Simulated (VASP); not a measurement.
A run of VASP 6.6.1 is set up as follows.

Contents of POSCAR:

```
Ba2VReO6
1.0
    0.0000000000      4.0787620000      4.0787620000
    4.0787620000      0.0000000000      4.0787620000
    4.0787620000      4.0787620000      0.0000000000
Re V O Ba
1 1 6 2
Direct
    0.0000000000      0.0000000000      0.0000000000
    0.5000000000      0.5000000000      0.5000000000
    0.7500000000      0.2500000000      0.2500000000
    0.2500000000      0.7500000000      0.2500000000
    0.2500000000      0.7500000000      0.7500000000
    0.7500000000      0.2500000000      0.7500000000
    0.2500000000      0.2500000000      0.7500000000
    0.7500000000      0.7500000000      0.2500000000
    0.2500000000      0.2500000000      0.2500000000
    0.7500000000      0.7500000000      0.7500000000
```

The input INCAR.step1:

```
PREC = Accurate ; ENCUT = 520
ISMEAR = -5 ; SIGMA = 0.1
LREAL = False ; LASPH = True
NELM = 80 ; NBANDS = 49
GGA = PE ; ALGO = Normal
EDIFF = 1E-4 ; LWAVE = True
LCHARG = False
```

The input INCAR.step2:

```
PREC = Accurate ; ENCUT = 520
EDIFF = 1E-6 ; ISMEAR = -5
SIGMA = 0.1 ; LREAL = False
LASPH = True ; NELM = 80
ALGO = Normal ; ISIF = 2
LWAVE = False ; LCHARG = False
METAGGA = R2SCAN ; LMIXTAU = True
NBANDS = 49 ; ISTART = 1
```

Contents of KPOINTS:

```
regular mesh
0
Gamma
  4 4 4
```

Potentials or basis: VASP PAW PBE potentials, release 64 (Re, V_sv, O, Ba_sv).

Command:

```console
$ cat potpaw_PBE.64/Re/POTCAR potpaw_PBE.64/V_sv/POTCAR potpaw_PBE.64/O/POTCAR potpaw_PBE.64/Ba_sv/POTCAR > POTCAR
$ cp INCAR.step1 INCAR
$ mpirun -np 1 vasp_std > vasp.out
$ cp INCAR.step2 INCAR
$ mpirun -np 1 vasp_std > vasp.out
```

**Question.** Estimate the pressure.

**Answer.** -10.8 GPa.

**Question.** What does it give for the band gap on the k mesh?

**Answer.** Zero (band 38 reaches 5.74 eV, above the bottom of band 39 at 3.84 eV).

Caveat: the PAW data sets were made with another functional, which shifts forces and pressure a little; spin-orbit coupling is left out, which moves the levels of the heavy elements; the run has no spin polarisation; semilocal functionals often make such compounds metallic where correlation or magnetic order opens a gap, which also shifts bond lengths; tetrahedron occupations give inexact forces and stress in metals. With open d or f shells a metallic result of r2SCAN can be an artefact of self-interaction; +U or a hybrid may open a gap.

Run time: the r2SCAN single point behind this (10 atoms in its input) needed 3.2 min (wall time) on one MPI rank of Intel Xeon 6975P-C (Granite Rapids). The host was shared with other jobs, which can slow a run.
